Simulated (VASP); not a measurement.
Wanted: the native input for a VASP 6.6.1 run.

- Task: single point
- Functional: PBE
- Dispersion: D3(BJ)
- Potentials or basis: VASP PAW PBE potentials, release 64 (Si, C)
- Cutoff: 520 eV
- k mesh: 12 × 12 × 1
- Occupations: gaussian, width 0.04 eV
- Spin: no spin polarisation
- Dipole correction: yes
- Further INCAR settings: ALGO = Normal; EDIFF = 1e-06; NBANDS = 11; NELMDL = -8

The structure of SiC lies in POSCAR:

```
SiC
1.0
    3.0912745964      0.0000000000      0.0000000000
   -1.5456372982      2.6771223306      0.0000000000
    0.0000000000      0.0000000000     21.9906306631
Si C
1 1
Direct
    0.3333333333      0.6666666667      0.6839607720
    0.0000000000      1.0000000000      0.6885697253
```

One way to write it, as run:

INCAR

```
SYSTEM = SiC
  PREC = Accurate
  ENCUT = 520
  EDIFF = 1E-6
  ISMEAR = 0
  SIGMA = 0.04
  LREAL = .FALSE.
  LASPH = .TRUE.
  NELM = 120
  ALGO = Normal
  ISIF = 2
  LWAVE = .FALSE.
  LCHARG = .FALSE.
  LDIPOL = .TRUE.
  IDIPOL = 3
  DIPOL = 0.5 0.5 0.686
  GGA = PE
  IVDW = 12
  NBANDS = 11
  GGA_COMPAT = .FALSE.
  NELMDL = -8
```

KPOINTS

```
regular mesh
0
G
  12 12 1
  0 0 0
```

Potentials or basis: VASP PAW PBE potentials, release 64 (Si, C).

Run with:

```bash
$ cat potpaw_PBE.64/Si/POTCAR potpaw_PBE.64/C/POTCAR > POTCAR
$ mpirun -np 1 vasp_std > vasp.out
```

Results of the run:

```yaml
Largest_force: 0.568 eV/Å
Band_gap_on_the_k_mesh: 2.47 eV (least direct gap 2.49 eV)
Dispersion_energy_per_atom: -0.122 eV
```

It took 110 s on 1 thread of AMD EPYC 7R43 64-Core Processor (Zen 3), with other jobs on the host, peak memory 0.27 GiB.
